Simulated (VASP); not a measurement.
# MoW7 (P-43m) in VASP: single point with PBE

Aim: the single point of MoW7 with PBE.

All numbers are computed with VASP 6.6.1; they aren't measurements. Logs are shortened: lines on timing, memory, paths and dates and some standing lists are left out, and cuts for length are marked.

**1. The cell of the first run**

The structure is cubic, space group P-43m (No. 215). Conventional cell: a = 5.806 Å, b = 5.806 Å, c = 5.806 Å, α = 90.00°, β = 90.00°, γ = 90.00°. Within 3.3 Å of Mo (site symmetry -43m) lie 4 W at 2.48 Å. Within 3.3 Å of W (site symmetry 3m) lie 1 Mo at 2.48 Å and 3 W at 2.52 Å. Within 3.3 Å of W (site symmetry -42m) lie 4 W at 2.52 Å.

The cell was generated, and may not be a known phase.

**2. Single point, PBE**

INCAR reads:

```
PREC = Accurate ; ENCUT = 500
EDIFF = 1E-6 ; ISMEAR = 0
SIGMA = 0.2 ; LREAL = F
LASPH = T ; NELM = 120
ALGO = Normal ; ISIF = 2
LWAVE = F ; LCHARG = F
GGA = PE ; NBANDS = 66
GGA_COMPAT = F
```

KPOINTS reads:

```
regular mesh
0
Gamma
  3 3 3
```

POSCAR reads:

```
MoW7
1.0
    5.8058655195      0.0000000000      0.0000000000
    0.0000000000      5.8058655195      0.0000000000
    0.0000000000      0.0000000000      5.8058655195
Mo W
1 7
Direct
    0.0000000000      0.0000000000      0.0000000000
    0.2469781625      0.2469781625      0.2469781625
    0.0000000000      0.5000000000      0.5000000000
    0.5000000000      0.5000000000      0.0000000000
    0.5000000000      0.0000000000      0.5000000000
    0.7530218375      0.2469781625      0.7530218375
    0.7530218375      0.7530218375      0.2469781625
    0.2469781625      0.7530218375      0.7530218375
```

Potentials or basis: VASP PAW PBE potentials, release 64 (Mo_sv, W_sv).

Started as:

```bash
> cat potpaw_PBE.64/Mo_sv/POTCAR potpaw_PBE.64/W_sv/POTCAR > POTCAR
> mpirun -np 1 vasp_std > vasp.out
```

OUTCAR:

```text
PREC = Accurate
   ENCUT = 500
   EDIFF = 1E-6
   ISMEAR = 0
   LREAL = F
   LASPH = T
   NELM = 120
   ISIF = 2
   GGA = PE

 ion  position               nearest neighbor table
   1  0.000  0.000  0.000-   2 2.48   6 2.48   7 2.48   8 2.48
   2  0.247  0.247  0.247-   1 2.48   3 2.52   4 2.52   5 2.52
   3  0.000  0.500  0.500-   2 2.52   6 2.52   7 2.52   8 2.52
   4  0.500  0.500  0.000-   2 2.52   6 2.52   7 2.52   8 2.52
   5  0.500  0.000  0.500-   2 2.52   6 2.52   7 2.52   8 2.52
   6  0.753  0.247  0.753-   1 2.48   3 2.52   4 2.52   5 2.52
   7  0.753  0.753  0.247-   1 2.48   3 2.52   4 2.52   5 2.52
   8  0.247  0.753  0.753-   1 2.48   3 2.52   4 2.52   5 2.52

  LATTYP: Found a simple cubic cell.
 ALAT       =     5.8058655195

  Lattice vectors:

 A1 = (   5.8058655195,   0.0000000000,   0.0000000000)
 A2 = (   0.0000000000,   5.8058655195,   0.0000000000)
 A3 = (   0.0000000000,   0.0000000000,   5.8058655195)

Analysis of symmetry for initial positions (statically):
=====================================================================
 Subroutine PRICEL returns:
 Original cell was already a primitive cell.

 Routine SETGRP: Setting up the symmetry group for a
 simple cubic supercell.

 Subroutine GETGRP returns: Found 24 space group operations
 (whereof 24 operations were pure point group operations)
 out of a pool of 48 trial point group operations.

The static configuration has the point symmetry T_d .

Analysis of symmetry for dynamics (positions and initial velocities):
=====================================================================
 Subroutine PRICEL returns:
 Original cell was already a primitive cell.

 Routine SETGRP: Setting up the symmetry group for a
 simple cubic supercell.

 Subroutine GETGRP returns: Found 24 space group operations
 (whereof 24 operations were pure point group operations)
 out of a pool of 48 trial point group operations.

The dynamic configuration has the point symmetry T_d .

 Subroutine INISYM returns: Found 24 space group operations
 (whereof 24 operations are pure point group operations),
 and found     1 'primitive' translations

----------------------------------------------------------------------------------------

                                     Primitive cell

  volume of cell :     195.7045

  direct lattice vectors                    reciprocal lattice vectors
     5.805865520  0.000000000  0.000000000     0.172239608  0.000000000  0.000000000
     0.000000000  5.805865520  0.000000000     0.000000000  0.172239608  0.000000000
     0.000000000  0.000000000  5.805865520     0.000000000  0.000000000  0.172239608

  length of vectors
     5.805865520  5.805865520  5.805865520     0.172239608  0.172239608  0.172239608

  position of ions in fractional coordinates (direct lattice)
     0.000000000  0.000000000  0.000000000
     0.246978162  0.246978162  0.246978162
     0.000000000  0.500000000  0.500000000
     0.500000000  0.500000000  0.000000000
     0.500000000  0.000000000  0.500000000
     0.753021838  0.246978162  0.753021838
     0.753021838  0.753021838  0.246978162
     0.246978162  0.753021838  0.753021838

  ion indices of the primitive-cell ions
   primitive index   ion index
                 1           1
                 2           2
                 3           3
                 4           4
                 5           5
                 6           6
                 7           7
                 8           8

----------------------------------------------------------------------------------------

 KPOINTS: regular mesh

Automatic generation of k-mesh.
 Grid dimensions read from file:
 generate k-points for:    3    3    3

 Generating k-lattice:

  Cartesian coordinates                     Fractional coordinates (reciprocal lattice)
     0.057413203  0.000000000  0.000000000     0.333333333  0.000000000  0.000000000
     0.000000000  0.057413203  0.000000000     0.000000000  0.333333333  0.000000000
     0.000000000  0.000000000  0.057413203     0.000000000  0.000000000  0.333333333

  Length of vectors
     0.057413203  0.057413203  0.057413203

  Shift w.r.t. Gamma in fractional coordinates (k-lattice)
     0.000000000  0.000000000  0.000000000

 Subroutine IBZKPT returns following result:
 ===========================================

 Found      4 irreducible k-points:

 Following reciprocal coordinates:
            Coordinates               Weight
  0.000000  0.000000  0.000000      1.000000
  0.333333  0.000000  0.000000      6.000000
  0.333333  0.333333  0.000000     12.000000
  0.333333  0.333333  0.333333      8.000000
   k-points           NKPTS =      4   k-points in BZ     NKDIM =      4   number of bands    NBANDS=     66
   number of dos      NEDOS =    301   number of ions     NIONS =      8
   total plane-waves  NPLWV =  74088
   dimension x,y,z NGX =    42 NGY =   42 NGZ =   42
   dimension x,y,z NGXF=    84 NGYF=   84 NGZF=   84
   ions per type =               1   7
   NGX,Y,Z   is equivalent  to a cutoff of  12.03, 12.03, 12.03 a.u.
   NGXF,Y,Z  is equivalent  to a cutoff of  24.05, 24.05, 24.05 a.u.
 SYSTEM =  unknown system
   PREC   = accura    normal or accurate (medium, high low for compatibility)
   ISTART =      0    job   : 0-new  1-cont  2-samecut
   ICHARG =      2    charge: 1-file 2-atom 10-const
   ISPIN  =      1    spin polarized calculation?
   LNONCOLLINEAR =      F non collinear calculations
   LSORBIT =      F    spin-orbit coupling
   LASPH  =      T    aspherical Exc in radial PAW
   ENCUT  =  500.0 eV  36.75 Ry    6.06 a.u.  10.59 10.59 10.59*2*pi/ulx,y,z
   NELM   =    120;   NELMIN=  2; NELMDL= -5     # of ELM steps
   EDIFF  = 0.1E-05   stopping-criterion for ELM
   LREAL  =      F    real-space projection
   EDIFFG = 0.1E-04   stopping-criterion for IOM
   NSW    =      0    number of steps for IOM
   IBRION =     -1    ionic relax: 0-MD 1-quasi-New 2-CG
   NFREE  =      0    steps in history (QN), initial steepest desc. (CG)
   ISIF   =      2    stress and relaxation
   ISYM   =      2    0-nonsym 1-usesym 2-fastsym
   POTIM  = 0.5000    time-step for ionic-motion
   TEBEG  =    0.0;   TEEND  =   0.0 temperature during run
   PSTRESS=    0.0 pullay stress
   NELECT =     112.0000    total number of electrons
   NUPDOWN=      -1.0000    fix difference up-down
   EMIN   =  10.00;   EMAX   =-10.00  energy-range for DOS
   EFERMI =   0.00;   METHOD = LEGACY
   ISMEAR =     0;   SIGMA  =   0.20  broadening in eV -4-tet -1-fermi 0-gaus
   EFERMI_NEDOS =   21; number of points for ismear=-14 and -15
   IALGO  =     38    algorithm
   IMIX   =      4    mixing-type and parameters
     AMIX     =   0.40;   BMIX     =  1.00
     AMIX_MAG =   1.60;   BMIX_MAG =  1.00
  volume/ion in A,a.u.               =      24.46       165.08
  Fermi-wavevector in a.u.,A,eV,Ry     =   1.359191  2.568499 25.135410  1.847401
  Thomas-Fermi vector in A             =   2.485960
   LORBIT       =      0    0 simple, 1 ext, 2 COOP (PROOUT), +10 PAW based schemes
   GGA     = PE    functional components
   LHFCALC =     F    Hartree Fock is set to
   AEXX    =    0.0000 exact exchange contribution
   IVDW    =     0    specifies the selected vdW correction
   LEPSILON=     F    determine dielectric tensor
   LRPA    =     F    only Hartree local field effects (RPA)
 non-spin polarized calculation
 Gauss-broadening in eV      SIGMA  =   0.20
  energy-cutoff  :      500.00
  volume of cell :      195.70
 maximum number of plane-waves:      4977
 NGX is ok and might be reduce to    42

 number of electron     112.0000018 magnetization

 Free energy of the ion-electron system (eV)
  ---------------------------------------------------
  ext. energy  EPLUGINS =         0.00000000
  ---------------------------------------------------
  free energy    TOTEN  =       -80.98066553 eV

  energy without entropy =      -80.83774752  energy(sigma->0) =      -80.90920652

 E-fermi :   5.4637     XC(G=0): -10.8043

 val. band max:        5.2793248858   @ k =   0.3333   0.3333   0.0000
 cond. band min:       5.5405743042   @ k =   0.3333   0.3333   0.0000
 fundamental gap:      0.2612494184
 Fermi energy:         5.4636770975

 k-point     1 :       0.0000    0.0000    0.0000
  band No.  band energies     occupation
      1     -67.7138      2.00000
      2     -67.6045      2.00000
      3     -67.6045      2.00000
      4     -67.6045      2.00000
      5     -67.5463      2.00000
      6     -67.5463      2.00000
[... 58 lines left out ...]
     65       6.9580      0.00000
     66       9.9393      0.00000

 k-point     2 :       0.3333    0.0000    0.0000
  band No.  band energies     occupation
      1     -67.6989      2.00000
      2     -67.6443      2.00000
      3     -67.6044      2.00000
      4     -67.6044      2.00000
      5     -67.5463      2.00000
      6     -67.5065      2.00000
[... 58 lines left out ...]
     65       8.1041      0.00000
     66       8.1046      0.00000

 k-point     3 :       0.3333    0.3333    0.0000
  band No.  band energies     occupation
      1     -67.6852      2.00000
      2     -67.6490      2.00000
      3     -67.6331      2.00000
      4     -67.6048      2.00000
      5     -67.5175      2.00000
      6     -67.5014      2.00000
[... 58 lines left out ...]
     65       7.3928      0.00000
     66       7.8165      0.00000

 k-point     4 :       0.3333    0.3333    0.3333
  band No.  band energies     occupation
      1     -67.6753      2.00000
      2     -67.6490      2.00000
      3     -67.6490      2.00000
      4     -67.6050      2.00000
      5     -67.5014      2.00000
      6     -67.5014      2.00000
[... 58 lines left out ...]
     65       7.4428      0.00000
     66       7.7843      0.00000

------------------------ aborting loop because EDIFF is reached ----------------------------------------

  FORCE on cell =-STRESS in cart. coord.  units (eV):
  Direction    XX          YY          ZZ          XY          YZ          ZX
  --------------------------------------------------------------------------------------
  -------------------------------------------------------------------------------------
  Total        0.6997803      0.6997803      0.6997803      0.0000000      0.0000000      0.0000000
  in kB        5.7289017      5.7289017      5.7289017      0.0000000      0.0000000      0.0000000
  external PRESSURE =       5.7289017 kB  Pullay stress =       0.0000000 kB

 VOLUME and BASIS-vectors are now :
 -----------------------------------------------------------------------------
  energy-cutoff  :      500.00
  volume of cell :      195.70
      direct lattice vectors                 reciprocal lattice vectors
     5.805865520  0.000000000  0.000000000     0.172239608  0.000000000  0.000000000
     0.000000000  5.805865520  0.000000000     0.000000000  0.172239608  0.000000000
     0.000000000  0.000000000  5.805865520     0.000000000  0.000000000  0.172239608

 POSITION                                       TOTAL-FORCE (eV/Angst)
 -----------------------------------------------------------------------------------
      0.00000      0.00000      0.00000        -0.000000     -0.000000     -0.000000
      1.43392      1.43392      1.43392        -0.039140     -0.039140     -0.039140
      0.00000      2.90293      2.90293        -0.000000     -0.000000     -0.000000
      2.90293      2.90293      0.00000        -0.000000     -0.000000     -0.000000
      2.90293      0.00000      2.90293        -0.000000     -0.000000     -0.000000
      4.37194      1.43392      4.37194         0.039140     -0.039140      0.039140
      4.37194      4.37194      1.43392         0.039140      0.039140     -0.039140
      1.43392      4.37194      4.37194        -0.039140      0.039140      0.039140
 -----------------------------------------------------------------------------------
    total drift:                               -0.000000     -0.000000      0.000000

  FREE ENERGIE OF THE ION-ELECTRON SYSTEM (eV)
  ---------------------------------------------------
  free  energy   TOTEN  =       -80.9806655260 eV

  energy  without entropy=      -80.8377475162  energy(sigma->0) =      -80.90920652
```

It took 67 s on 1 thread of Intel Xeon (Emerald Rapids), shared host; peak memory 0.26 GiB.

Results:

| Property | Result |
| --- | --- |
| Free energy | -80.9807 eV |
| Pressure | 0.6 GPa |
| Largest force | 0.068 eV/Å |
| Band gap on the k mesh | zero (bands 56 and 57 overlap by 0.32 eV) |

Forces in eV/Å, atoms in the order of the input:
```
Mo   0.000  0.000  0.000
W   -0.039 -0.039 -0.039
W    0.000  0.000  0.000
W    0.000  0.000  0.000
W    0.000  0.000  0.000
W    0.039 -0.039  0.039
W    0.039  0.039 -0.039
W   -0.039  0.039  0.039
```

Caveat: the k points lie up to 0.36 Å⁻¹ apart; spin-orbit coupling is left out, which moves the levels of the heavy elements.

The gap in the log of VASP goes by the Fermi energy; the results here count the filled bands.